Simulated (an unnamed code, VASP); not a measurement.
## AlP: VASP beside the unnamed code

The input INCAR:

```
  PREC = Accurate
  ENCUT = 500
  EDIFF = 1E-6
  ISMEAR = 0
  SIGMA = 0.05
  LREAL = False
  LASPH = True
  NELM = 120
  ALGO = Normal
  ISIF = 2
  LWAVE = False
  LCHARG = False
  NBANDS = 11
  GGA_COMPAT = False
```

File KPOINTS:

```
regular mesh
0
Gamma
  10 10 10
```

POSCAR

```
AlP
1.0
    0.0000000000      2.6615021572      2.6615021572
    2.6615021572      0.0000000000      2.6615021572
    2.6615021572      2.6615021572      0.0000000000
Al P
1 1
Direct
    0.0000000000      0.0000000000      0.0000000000
    0.7500000000      0.7500000000      0.7500000000
```

Input for the unnamed code:

```yaml
crystal:
  lattice:
    - [0.0, 2.6615021572, 2.6615021572]
    - [2.6615021572, 0.0, 2.6615021572]
    - [2.6615021572, 2.6615021572, 0.0]
  atoms:
    - { symbol: Al, position: [0.0, 0.0, 0.0] }
    - { symbol: P, position: [0.75, 0.75, 0.75] }
basis:
  ecutwfc: 420
kpoints:
  mp_grid: { grid: [10, 10, 10] }
hamiltonian:
  xc: lda
  pseudopotentials: { kind: paw, paw: { folder: soft_1 } }
scf:
  occupations: { method: gaussian, width: 0.05 }
output:
  forces: true
  stress: true
  eigenvalues: true
  write_density: true
  write_potential: true
  elf: true
  volumetric_format: npy
```

Alike in both runs: task single point; functional LDA; k mesh 10 × 10 × 10; occupations gaussian, width 0.05 eV; no spin polarisation.

|  | VASP | unnamed code |
| --- | --- | --- |
| version | VASP 6.6.1 | unnamed code |
| potentials or method | VASP PAW LDA potentials, release 64 (Al, P), cutoff 500 eV | scalar-relativistic, plane waves, PAW |
| valence electrons in the cell | 8 | 8 |

The unnamed code gave:

- gap on the k mesh at the Fermi level (eV): 1.29
- least direct gap on the mesh (eV): 3.57
- pressure (GPa): 6.3

Q: Which values does VASP return?

A: gap on the k mesh at the Fermi level (eV): 1.29; least direct gap on the mesh (eV): 3.57; pressure (GPa): 6.4.

The unnamed code warns that its potentials were made for another functional, while VASP's fit it. LDA's correlation is that of Perdew and Zunger in VASP and of Perdew and Wang (1992) in the unnamed code.

Time and hardware:

|  | VASP | unnamed code |
| --- | --- | --- |
| wall time | not given | 2.2 s |
| run on | 1 core | 1 thread |
| processor | Intel Xeon 6975P-C (Granite Rapids) | Arm Neoverse V2 |
| launch command | `mpirun -np 1 vasp_std > vasp.out` | `dft run input.yaml --threads 1 --pin off --max-ram 2048MiB --backend cpu --events-out ev --progress --plain --runs-dir out` |

Each run was timed once on a host shared with other jobs, which can slow it. A time includes anything else that the run computed. The unnamed code was a development build. These times show the scale of the cost.
